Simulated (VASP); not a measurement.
# TiN in VASP: single point with PBE

Aim: the single point of TiN with PBE.

Program: VASP 6.6.1. These are calculated values, not measurements. Logs are shortened: lines on timing, memory, paths and dates and some standing lists are left out, and cuts for length are marked.

### Step 1. The cell of the first run

The cell holds a slab with vacuum, 8 atoms: a = 3.003 Å, b = 3.003 Å, c = 26.427 Å, α = 90.00°, β = 90.00°, γ = 90.00°.

### Step 2. Single point, PBE

INCAR

```
SYSTEM = TiN
  PREC = Accurate
  ENCUT = 520
  EDIFF = 1E-6
  ISMEAR = 1
  SIGMA = 0.1
  LREAL = .False.
  LASPH = .True.
  NELM = 120
  ALGO = Normal
  ISIF = 2
  LWAVE = .False.
  LCHARG = .False.
  LDIPOL = .True.
  IDIPOL = 3
  DIPOL = 0.5 0.5 0.346
  GGA = PE
  NBANDS = 44
  GGA_COMPAT = .False.
  NELMDL = -8
```

KPOINTS

```
regular mesh
0
Gamma
  18 18 1
  0 0 0
```

POSCAR

```
TiN
1.0
    3.0028735221      0.0000000000      0.0000000000
    0.0000000000      3.0028735221      0.0000000000
    0.0000000000      0.0000000000     26.4269002206
Ti N
4 4
Direct
    0.0000000000      0.0000000000      0.2270413840
    0.5000000000      0.5000000000      0.3060373807
    0.0000000000      0.0000000000      0.3854115254
    0.5000000000      0.5000000000      0.4639001379
    0.5000000000      0.5000000000      0.2270413840
    0.0000000000      0.0000000000      0.3039878319
    0.5000000000      0.5000000000      0.3866349287
    0.0000000000      0.0000000000      0.4658298973
```

Potentials or basis: VASP PAW PBE potentials, release 64 (Ti_sv, N).

Command:

```bash
$ cat potpaw_PBE.64/Ti_sv/POTCAR potpaw_PBE.64/N/POTCAR > POTCAR
$ mpirun -np 1 vasp_std > vasp.out
```

OUTCAR:

```text
SYSTEM = TiN
   PREC = Accurate
   ENCUT = 520
   EDIFF = 1E-6
   ISMEAR = 1
   LREAL = .False.
   LASPH = .True.
   NELM = 120
   ISIF = 2
   GGA = PE
   NELMDL = -8

 ion  position               nearest neighbor table
   1  0.000  0.000  0.227-   6 2.03   5 2.12   5 2.12   5 2.12   5 2.12
   2  0.500  0.500  0.306-   5 2.09   6 2.12   6 2.12   6 2.12   6 2.12   7 2.13
   3  0.000  0.000  0.385-   7 2.12   7 2.12   7 2.12   7 2.12   8 2.13   6 2.15
   4  0.500  0.500  0.464-   7 2.04   8 2.12   8 2.12   8 2.12   8 2.12
   5  0.500  0.500  0.227-   2 2.09   1 2.12   1 2.12   1 2.12   1 2.12
   6  0.000  0.000  0.304-   1 2.03   2 2.12   2 2.12   2 2.12   2 2.12   3 2.15
   7  0.500  0.500  0.387-   4 2.04   3 2.12   3 2.12   3 2.12   3 2.12   2 2.13
   8  0.000  0.000  0.466-   4 2.12   4 2.12   4 2.12   4 2.12   3 2.13

  LATTYP: Found a simple tetragonal cell.
 ALAT       =     3.0028735221
 C/A-ratio  =     8.8005372275

  Lattice vectors:

 A1 = (   3.0028735221,   0.0000000000,   0.0000000000)
 A2 = (   0.0000000000,   3.0028735221,   0.0000000000)
 A3 = (   0.0000000000,   0.0000000000,  26.4269002206)

Analysis of symmetry for initial positions (statically):
=====================================================================
 Subroutine PRICEL returns:
 Original cell was already a primitive cell.

 Routine SETGRP: Setting up the symmetry group for a
 simple tetragonal supercell.

 Subroutine GETGRP returns: Found  8 space group operations
 (whereof  8 operations were pure point group operations)
 out of a pool of 16 trial point group operations.

The static configuration has the point symmetry C_4v.

Analysis of symmetry for dynamics (positions and initial velocities):
=====================================================================
 Subroutine PRICEL returns:
 Original cell was already a primitive cell.

 Routine SETGRP: Setting up the symmetry group for a
 simple tetragonal supercell.

 Subroutine GETGRP returns: Found  8 space group operations
 (whereof  8 operations were pure point group operations)
 out of a pool of 16 trial point group operations.

The dynamic configuration has the point symmetry C_4v.

 Subroutine INISYM returns: Found  8 space group operations
 (whereof  8 operations are pure point group operations),
 and found     1 'primitive' translations

----------------------------------------------------------------------------------------

                                     Primitive cell

  volume of cell :     238.2979

  direct lattice vectors                    reciprocal lattice vectors
     3.002873522  0.000000000  0.000000000     0.333014359  0.000000000  0.000000000
     0.000000000  3.002873522  0.000000000     0.000000000  0.333014359  0.000000000
     0.000000000  0.000000000 26.426900221     0.000000000  0.000000000  0.037840231

  length of vectors
     3.002873522  3.002873522 26.426900221     0.333014359  0.333014359  0.037840231

  position of ions in fractional coordinates (direct lattice)
     0.000000000  0.000000000  0.227041384
     0.500000000  0.500000000  0.306037381
     0.000000000  0.000000000  0.385411525
     0.500000000  0.500000000  0.463900138
     0.500000000  0.500000000  0.227041384
     0.000000000  0.000000000  0.303987832
     0.500000000  0.500000000  0.386634929
     0.000000000  0.000000000  0.465829897

  ion indices of the primitive-cell ions
   primitive index   ion index
                 1           1
                 2           2
                 3           3
                 4           4
                 5           5
                 6           6
                 7           7
                 8           8

----------------------------------------------------------------------------------------

 KPOINTS: regular mesh

Automatic generation of k-mesh.
 Grid dimensions read from file:
 generate k-points for:   18   18    1

 Generating k-lattice:

  Cartesian coordinates                     Fractional coordinates (reciprocal lattice)
     0.018500798  0.000000000  0.000000000     0.055555556  0.000000000  0.000000000
     0.000000000  0.018500798  0.000000000     0.000000000  0.055555556  0.000000000
     0.000000000  0.000000000  0.037840231     0.000000000  0.000000000  1.000000000

  Length of vectors
     0.018500798  0.018500798  0.037840231

  Shift w.r.t. Gamma in fractional coordinates (k-lattice)
     0.000000000  0.000000000  0.000000000

 Subroutine IBZKPT returns following result:
 ===========================================

 Found     55 irreducible k-points:

 Following reciprocal coordinates:
            Coordinates               Weight
  0.000000  0.000000  0.000000      1.000000
  0.055556  0.000000  0.000000      4.000000
  0.111111  0.000000  0.000000      4.000000
  0.166667  0.000000  0.000000      4.000000
  0.222222  0.000000  0.000000      4.000000
  0.277778  0.000000  0.000000      4.000000
[... 16 lines left out ...]
  0.277778  0.111111  0.000000      8.000000
  0.333333  0.111111  0.000000      8.000000
 [... further k-points ...]
   k-points           NKPTS =     55   k-points in BZ     NKDIM =     55   number of bands    NBANDS=     44
   number of dos      NEDOS =    301   number of ions     NIONS =      8
   total plane-waves  NPLWV = 115200
   dimension x,y,z NGX =    24 NGY =   24 NGZ =  200
   dimension x,y,z NGXF=    48 NGYF=   48 NGZF=  400
   ions per type =               4   4
   NGX,Y,Z   is equivalent  to a cutoff of  13.29, 13.29, 12.58 a.u.
   NGXF,Y,Z  is equivalent  to a cutoff of  26.57, 26.57, 25.16 a.u.
 SYSTEM =  TiN
   PREC   = accura    normal or accurate (medium, high low for compatibility)
   ISTART =      0    job   : 0-new  1-cont  2-samecut
   ICHARG =      2    charge: 1-file 2-atom 10-const
   ISPIN  =      1    spin polarized calculation?
   LNONCOLLINEAR =      F non collinear calculations
   LSORBIT =      F    spin-orbit coupling
   LASPH  =      T    aspherical Exc in radial PAW
   ENCUT  =  520.0 eV  38.22 Ry    6.18 a.u.   5.58  5.58 49.14*2*pi/ulx,y,z
   NELM   =    120;   NELMIN=  2; NELMDL= -8     # of ELM steps
   EDIFF  = 0.1E-05   stopping-criterion for ELM
   LREAL  =      F    real-space projection
   EDIFFG = 0.1E-04   stopping-criterion for IOM
   NSW    =      0    number of steps for IOM
   IBRION =     -1    ionic relax: 0-MD 1-quasi-New 2-CG
   NFREE  =      0    steps in history (QN), initial steepest desc. (CG)
   ISIF   =      2    stress and relaxation
   ISYM   =      2    0-nonsym 1-usesym 2-fastsym
   POTIM  = 0.5000    time-step for ionic-motion
   TEBEG  =    0.0;   TEEND  =   0.0 temperature during run
   PSTRESS=    0.0 pullay stress
   NELECT =      68.0000    total number of electrons
   NUPDOWN=      -1.0000    fix difference up-down
   EMIN   =  10.00;   EMAX   =-10.00  energy-range for DOS
   EFERMI =   0.00;   METHOD = LEGACY
   ISMEAR =     1;   SIGMA  =   0.10  broadening in eV -4-tet -1-fermi 0-gaus
   EFERMI_NEDOS =   21; number of points for ismear=-14 and -15
   IALGO  =     38    algorithm
   IMIX   =      4    mixing-type and parameters
     AMIX     =   0.40;   BMIX     =  1.00
     AMIX_MAG =   1.60;   BMIX_MAG =  1.00
  volume/ion in A,a.u.               =      29.79       201.01
  Fermi-wavevector in a.u.,A,eV,Ry     =   1.077799  2.036744 15.805212  1.161650
  Thomas-Fermi vector in A             =   2.213720
   LORBIT       =      0    0 simple, 1 ext, 2 COOP (PROOUT), +10 PAW based schemes
   GGA     = PE    functional components
   LHFCALC =     F    Hartree Fock is set to
   AEXX    =    0.0000 exact exchange contribution
   IVDW    =     0    specifies the selected vdW correction
   LEPSILON=     F    determine dielectric tensor
   LRPA    =     F    only Hartree local field effects (RPA)
 non-spin polarized calculation
 Methfessel and Paxton  Order N= 1 SIGMA  =   0.10
  energy-cutoff  :      520.00
  volume of cell :      238.30
 maximum number of plane-waves:      6459
 NGX is ok and might be reduce to    24
   NGX = 11   NGY = 11   NGZ = 99

 dipolmoment           0.000000      0.000000     -0.000945 electrons x Angstroem

 number of electron      68.0000000 magnetization

 dipolmoment           0.000000      0.000000      0.003738 electrons x Angstroem

 Free energy of the ion-electron system (eV)
  ---------------------------------------------------
  ext. energy  EPLUGINS =         0.00000000
  ---------------------------------------------------
  free energy    TOTEN  =       -76.88847117 eV

  energy without entropy =      -76.88630627  energy(sigma->0) =      -76.88774954

 E-fermi :   2.0063     XC(G=0):  -4.9159

 val. band max:        2.0046426911   @ k =   0.1667   0.0000   0.0000
 cond. band min:       2.0067006744   @ k =   0.0556   0.0556   0.0000
 fundamental gap:      0.0020579833
 Fermi energy:         2.0062582983

 k-point     1 :       0.0000    0.0000    0.0000
  band No.  band energies     occupation
      1     -55.8958      2.00000
      2     -55.8745      2.00000
      3     -55.7437      2.00000
      4     -55.6777      2.00000
      5     -32.3779      2.00000
      6     -32.3330      2.00000
[... 36 lines left out ...]
     43       3.1146     -0.00000
     44       3.1146     -0.00000

 k-point     2 :       0.0556    0.0000    0.0000
  band No.  band energies     occupation
      1     -55.8946      2.00000
      2     -55.8733      2.00000
      3     -55.7426      2.00000
      4     -55.6774      2.00000
      5     -32.3757      2.00000
      6     -32.3335      2.00000
[... 1026 lines left out ...]
 k-point    24 :       0.3333    0.1111    0.0000
  band No.  band energies     occupation
      1     -55.8630      2.00000
      2     -55.8413      2.00000
      3     -55.7062      2.00000
      4     -55.6714      2.00000
      5     -32.3929      2.00000
      6     -32.3435      2.00000
[... 36 lines left out ...]
     43       3.9026     -0.00000
     44       4.0566      0.00000

 [... further k-points ...]

------------------------ aborting loop because EDIFF is reached ----------------------------------------

 vacuum level on the upper side and lower side of the slab       (xc-potential included)        -0.199        -0.272

  FORCE on cell =-STRESS in cart. coord.  units (eV):
  Direction    XX          YY          ZZ          XY          YZ          ZX
  --------------------------------------------------------------------------------------
  -------------------------------------------------------------------------------------
  Total       -4.0371910     -4.0371910     -0.4857837      0.0000000     -0.0000000      0.0000000
  in kB      -27.1437332    -27.1437332     -3.2661282      0.0000000     -0.0000000      0.0000000
  external PRESSURE =     -19.1845315 kB  Pullay stress =       0.0000000 kB

 VOLUME and BASIS-vectors are now :
 -----------------------------------------------------------------------------
  energy-cutoff  :      520.00
  volume of cell :      238.30
      direct lattice vectors                 reciprocal lattice vectors
     3.002873522  0.000000000  0.000000000     0.333014359  0.000000000  0.000000000
     0.000000000  3.002873522  0.000000000     0.000000000  0.333014359  0.000000000
     0.000000000  0.000000000 26.426900221     0.000000000  0.000000000  0.037840231

 POSITION                                       TOTAL-FORCE (eV/Angst)
 -----------------------------------------------------------------------------------
      0.00000      0.00000      6.00000         0.000000     -0.000000      1.481442
      1.50144      1.50144      8.08762         0.000000      0.000000      0.109649
      0.00000      0.00000     10.18523         0.000000     -0.000000     -0.074865
      1.50144      1.50144     12.25944         0.000000     -0.000000     -1.245956
      1.50144      1.50144      6.00000         0.000000     -0.000000     -1.519286
      0.00000      0.00000      8.03346         0.000000     -0.000000     -0.059407
      1.50144      1.50144     10.21756         0.000000     -0.000000      0.316625
      0.00000      0.00000     12.31044         0.000000     -0.000000      0.991797
 -----------------------------------------------------------------------------------
    total drift:                                0.000000      0.000000     -0.000336

  FREE ENERGIE OF THE ION-ELECTRON SYSTEM (eV)
  ---------------------------------------------------
  free  energy   TOTEN  =       -76.8884711686 eV

  energy  without entropy=      -76.8863062693  energy(sigma->0) =      -76.88774954

 vacuum level on the upper side and lower side of the slab         4.330         4.256
```

Run time: 15 min. Hardware: 1 thread of Oxide Virtual Turin-like, shared host; peak memory 0.56 GiB.

What came out:

| Property | Result |
| --- | --- |
| Free energy | -76.8885 eV |
| Largest force | 1.519 eV/Å |
| Band gap on the k mesh | zero (bands 34 and 35 overlap by 2.26 eV) |

Forces in eV/Å, atoms in the order of the input:
```
Ti   0.000  0.000  1.481
Ti   0.000  0.000  0.110
Ti   0.000  0.000 -0.075
Ti   0.000  0.000 -1.246
N    0.000  0.000 -1.519
N    0.000  0.000 -0.059
N    0.000  0.000  0.317
N    0.000  0.000  0.992
```

Levels at points of the mesh, in eV from the Fermi level:
```csv
k point,band 30,band 31,band 32,band 33,band 34,band 35,band 36,band 37,band 38,band 39
"(0.00, 0.00, 0.00)",-2.38,-2.38,-2.21,-2.00,-2.00,-1.38,-0.75,-0.09,-0.04,-0.04
"(0.50, 0.00, 0.00)",-4.80,-4.58,-4.54,0.83,0.87,1.08,1.09,1.53,1.54,1.62
"(0.50, 0.50, 0.00)",-3.59,-3.01,-2.94,-2.12,-2.12,-0.28,-0.28,1.22,1.22,1.69
```
